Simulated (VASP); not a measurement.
Wanted: the native input for a VASP 6.6.1 run.

- Task: relaxation of the atoms
- Functional: PBE
- Potentials or basis: VASP PAW PBE potentials, release 64 (Cd, Se)
- Cutoff: 450 eV
- k mesh: 8 × 8 × 8
- Occupations: gaussian, width 0.02 eV
- Spin: no spin polarisation
- Dipole correction: no
- Further INCAR settings: ALGO = Normal; EDIFF = 1e-07; IBRION = 2; EDIFFG = -0.002; NSW = 60

The structure of CdSe lies in POSCAR:

```
CdSe
1.0
    0.0000000000      3.0674035192      3.0674035192
    3.0674035192      0.0000000000      3.0674035192
    3.0674035192      3.0674035192      0.0000000000
Cd Se
1 1
Direct
    0.0000000000      0.0000000000      0.0000000000
    0.2500000000      0.2500000000      0.2500000000
```

This cell differs from its parent crystal: strained cell.

These files were run (other wordings do the same):

INCAR

```
SYSTEM = CdSe
PREC = Accurate
ENCUT = 450
EDIFF = 1E-7
ISMEAR = 0
SIGMA = 0.02
LREAL = .FALSE.
LASPH = .TRUE.
NELM = 120
ALGO = Normal
ISIF = 2
LWAVE = .FALSE.
LCHARG = .FALSE.
GGA = PE
IBRION = 2
NSW = 60
EDIFFG = -0.002
GGA_COMPAT = .FALSE.
NELMIN = 4
```

KPOINTS

```
Automatic mesh
0
G
  8 8 8
  0 0 0
```

Potentials or basis: VASP PAW PBE potentials, release 64 (Cd, Se).

The run is started by

```console
$ cat potpaw_PBE.64/Cd/POTCAR potpaw_PBE.64/Se/POTCAR > POTCAR
$ mpirun -np 1 vasp_std > vasp.out
```

It gave:

| Quantity | Value |
| --- | --- |
| Pressure after relaxing | 1.6 GPa |
| Band gap on the k mesh | 0.56 eV |

Caveat: the cell differs from its parent crystal (strained cell); the relaxation stopped at its first step, so nothing moved; semilocal functionals underestimate gaps, and a narrow one can read as zero.

Wall time 25 s on 1 thread of Intel(R) Xeon(R) Processor (Emerald Rapids), on a shared host, peak memory 0.17 GiB.
